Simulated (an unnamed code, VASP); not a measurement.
## AlNi in VASP and in the unnamed code

File INCAR:

```
PREC = Accurate
ENCUT = 520
EDIFF = 1E-6
ISMEAR = 0
SIGMA = 0.15
LREAL = False
LASPH = True
NELM = 80
ALGO = Fast
ISIF = 2
LWAVE = False
LCHARG = False
GGA = PE
NBANDS = 14
```

The input KPOINTS:

```
regular mesh
0
Gamma
  16 16 16
```

Contents of POSCAR:

```
AlNi
1.0
    1.8929072105     -1.8928758863      0.0000000000
    2.1923521279      2.1923257590      0.0000000000
    0.0000000000      0.0000000000      2.9004437058
Al Ni
1 1
Direct
    0.0000000000      0.0000000000      0.0000000000
    0.5000000000      0.5000000000      0.5000000000
```

Input for the unnamed code:

```yaml
crystal:
  lattice:
    - [1.8929072105, -1.8928758863, 0.0]
    - [2.1923521279, 2.192325759, 0.0]
    - [0.0, 0.0, 2.9004437058]
  atoms:
    - { symbol: Al, position: [0.0, 0.0, 0.0] }
    - { symbol: Ni, position: [0.5, 0.5, 0.5] }
basis:
  ecutwfc: 520.0
kpoints:
  mp_grid: { grid: [16, 16, 16] }
hamiltonian:
  xc: pbe
  pseudopotentials: { kind: paw, paw: { folder: soft_1 } }
scf:
  occupations: { method: gaussian, width: 0.15 }
output:
  forces: true
  stress: true
  eigenvalues: true
```

Change from the starting cell: normal strain along x -0.0733, normal strain along y +0.0733.

Alike in both runs: task single point; functional PBE; k mesh 16 × 16 × 16; occupations gaussian, width 0.15 eV; no spin polarisation.

|  | VASP | unnamed code |
| --- | --- | --- |
| version | VASP 6.6.1 | unnamed code |
| potentials or method | VASP PAW PBE potentials, release 64 (Al, Ni) | scalar-relativistic, plane waves, PAW |
| plane-wave cutoff (eV) | 520 | 520 |
| valence electrons in the cell | 13 | 21 |

The unnamed code gave:

```
gap on the k mesh at the Fermi level (eV)                     : none
pressure (GPa)                                                : 1.8
traceless stress, the component that is largest in VASP (GPa) : -6.03
```

Task: What did VASP give for the same quantities?

Result: gap on the k mesh at the Fermi level (eV): none; pressure (GPa): 1.7; traceless stress, the component that is largest in VASP (GPa): -6.15.

A gap of «none» marks a metal or a gap that the smearing closes. VASP's potentials hold 13 valence electrons a cell and the unnamed code's 21, so a difference there can come from the potentials and not from the codes. The unnamed code's warnings: near symmetry operations not taken.

Run times:

|  | VASP | unnamed code |
| --- | --- | --- |
| wall time | not given | 28 s |
| run on | 1 core | 2 threads |
| processor | virtual AMD Turin | Arm Neoverse N1 |
| launch command | `mpirun -np 1 vasp_std > vasp.out` | `dft run input.yaml --threads 2 --pin off --max-ram 4096MiB --backend cpu --events-out ev --progress --plain --runs-dir out` |

Each time is that of a single run on a host shared with other jobs, which can slow it. A time includes anything else that the run computed. The unnamed code was a development build. These times show the scale of the cost.
